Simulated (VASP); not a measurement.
A run of VASP 6.6.1:

INCAR

```
PREC     = Accurate       # precision mode
ENCUT    = 520            # plane-wave cutoff, eV
EDIFF    = 1E-7           # SCF threshold, eV
ISMEAR   = 0              # smearing method
SIGMA    = 0.01           # smearing width, eV
LREAL    = F              # projectors in reciprocal space
LASPH    = T              # aspherical terms in the spheres
NELM     = 100            # most SCF steps
ALGO     = Normal         # electronic algorithm
ISIF     = 2              # what is computed and relaxed
LWAVE    = F              # write WAVECAR
LCHARG   = T              # write CHGCAR
GGA      = PE             # functional
LELF     = T              # ELF
LVHAR    = T            
NBANDS   = 26             # bands
```

File KPOINTS:

```
Automatic mesh
0
Gamma
  12 12 4
```

POSCAR

```
ZnO
1.0
    3.2493080000      0.0000000000      0.0000000000
   -1.6246540000      2.8139830000      0.0000000000
    0.0000000000      0.0000000000      5.2057090000
Zn O
2 2
Direct
    0.3333333333      0.6666666667      0.5000000000
    0.6358908830      0.3333333333      0.0000000000
    0.6666666667      0.3333333333      0.3790100000
    0.3333333333      0.6666666667      0.8790100000
```

Potentials or basis: VASP PAW PBE potentials, release 64 (Zn, O).

The run is started by

```sh
$ cat potpaw_PBE.64/Zn/POTCAR potpaw_PBE.64/O/POTCAR > POTCAR
$ mpirun -np 1 vasp_std > vasp.out
```

Hardware: 1 thread of Oxide Virtual Turin-like Processor (shared host).

How long does it take, and how much memory?

It took 8.1 min on 1 thread of Oxide Virtual Turin-like Processor, on a shared host, peak memory 0.36 GiB. Counts: scf iterations 16, k points 292.
